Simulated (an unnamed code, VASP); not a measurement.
## TaN: VASP beside the unnamed code

```xyz
2
Lattice="-0.6950 1.9113 1.9113 1.9113 -0.6950 1.9113 1.9113 1.9113 -0.6950" Properties=species:S:1:pos:R:3 pbc="T T T"
Ta    1.5638    1.5638    1.5638
N     0.0000    0.0000    0.0000
```

Alike in both runs: task single point; functional r2SCAN; k mesh 26 × 26 × 26; occupations gaussian, width 0.15 eV; no spin polarisation.

|  | VASP | unnamed code |
| --- | --- | --- |
| version | VASP 6.6.1 | unnamed code |
| potentials or method | VASP PAW PBE potentials, release 64 (Ta_pv, N) | scalar-relativistic, plane waves, PAW |
| plane-wave cutoff (eV) | 520 | 500 |
| valence electrons in the cell | 16 | 18 |

|  | VASP | unnamed code | unnamed code less VASP |
| --- | --- | --- | --- |
| gap on the k mesh at the Fermi level (eV) | none | none | - |
| pressure (GPa) | -4.6 | -6.4 | -1.83 |
| traceless stress, the component that is largest in VASP (GPa) | 0.08 | 0.31 | +0.232 |

VASP's potentials were made for PBE, not for r2SCAN. A gap of «none» marks a metal or a gap that the smearing closes. VASP's potentials hold 16 valence electrons a cell and the unnamed code's 18, so a difference there can come from the potentials and not from the codes.

Neither program's run includes spin-orbit coupling.

Time and hardware:

- unnamed code: 45 s of wall time on 1 thread of an Intel Xeon Platinum 8488C (Sapphire Rapids), started by `dft run input.yaml --threads 1 --pin off --max-ram 2560MiB --backend cpu --events-out ev --progress --plain --runs-dir out`.

Each run was timed once on a host shared with other jobs, which can slow it. A run may also have computed things that aren't shown. The unnamed code was a development build. These times show the scale of the cost.
